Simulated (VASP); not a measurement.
Pd: single point with PBEsol

Pd:

```
Pd
1.0
    -1.54214    1.54214    1.54214
     1.54214   -1.54214    1.54214
     1.54214    1.54214   -1.54214
Pd
1
Direct
  0.00000 0.00000 0.00000
```

This isn't the form of Pd at room conditions, which is fcc.

| Property | Result |
| --- | --- |
| Program | VASP 6.6.1 |
| Task | single point |
| Functional | PBEsol |
| Potentials or basis | VASP PAW PBE potentials, release 64 (Pd) |
| Cutoff | 500 eV |
| k mesh | 17 × 17 × 17 |
| Occupations | fermi-dirac, width 0.08 eV |
| Spin | no spin polarisation |
| Dipole correction | no |
| Further INCAR settings | ALGO = Normal; EDIFF = 1e-06; NBANDS = 11 |

The pressure is -0.2 GPa and the band gap on the k mesh is zero (bands 5 and 6 overlap by 1.65 eV).

Levels at points of the mesh, in eV from the Fermi level:
| k point | band 3 | band 4 | band 5 | band 6 | band 7 | band 8 |
| --- | --- | --- | --- | --- | --- | --- |
| (0.00, 0.00, 0.00) | -2.98 | -2.98 | -0.94 | -0.94 | 19.36 | 19.36 |

It took 17 s on 1 thread of Intel(R) Xeon(R) Processor (Emerald Rapids), on a shared host, peak memory 0.14 GiB.

Caveat: the PAW data sets were made with another functional, which shifts forces and pressure a little.
